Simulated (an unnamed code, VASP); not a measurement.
Two plane-wave programs on BaTiO3

```
CELL_PARAMETERS angstrom
3.98560 0.00000 0.00000
0.00000 3.98560 0.00000
0.00000 0.00000 4.20048
ATOMIC_POSITIONS crystal
Ba 0.50000 0.50000 0.59120
Ti 0.00000 0.00000 0.10846
O 0.00000 0.50000 0.06025
O 0.50000 0.00000 0.06025
O 0.00000 0.00000 0.53984
```

Alike in both runs: functional PBE; k mesh 8 × 8 × 8; occupations gaussian, width 0.02 eV; no spin polarisation.

The unnamed code relaxed the structure, and its values are those at the end. VASP's run is a single point on that final structure, the one shown.

```csv
,VASP,unnamed code
version,VASP 6.6.1,unnamed code
potentials or method,"VASP PAW PBE potentials, release 64 (Ba_sv, Ti_sv, O_h)","scalar-relativistic, plane waves, PAW"
plane-wave cutoff (eV),1340,420
valence electrons in the cell,40,40
```

|  | VASP | unnamed code | unnamed code less VASP |
| --- | --- | --- | --- |
| gap on the k mesh at the Fermi level (eV) | 1.79 | 1.84 | +0.049 |
| least direct gap on the mesh (eV) | 2.36 | 2.39 | +0.031 |
| pressure (GPa) | 1.4 | 0.0 | -1.38 |
| rms of the force components (eV/Å) | 0.022 | 0.000 | -0.0216 |

Neither program's run includes spin-orbit coupling.

How long it took:

|  | unnamed code | VASP |
| --- | --- | --- |
| wall time | 150 s | not given |
| run on | 1 thread | 1 core |
| processor | Intel Xeon Platinum 8259CL (Skylake/Cascade Lake) | Intel Xeon Platinum 8259CL (Skylake/Cascade Lake) |
| launch command | `dft run input.yaml --threads 1 --pin off --max-ram 2560MiB --backend cpu --events-out ev --progress --plain --runs-dir out` | `mpirun -np 1 vasp_std > vasp.out` |

Each run was timed once on a host shared with other jobs, which can slow it. The unnamed code's time covers its whole relaxation, of 12 steps. The unnamed code was a development build.
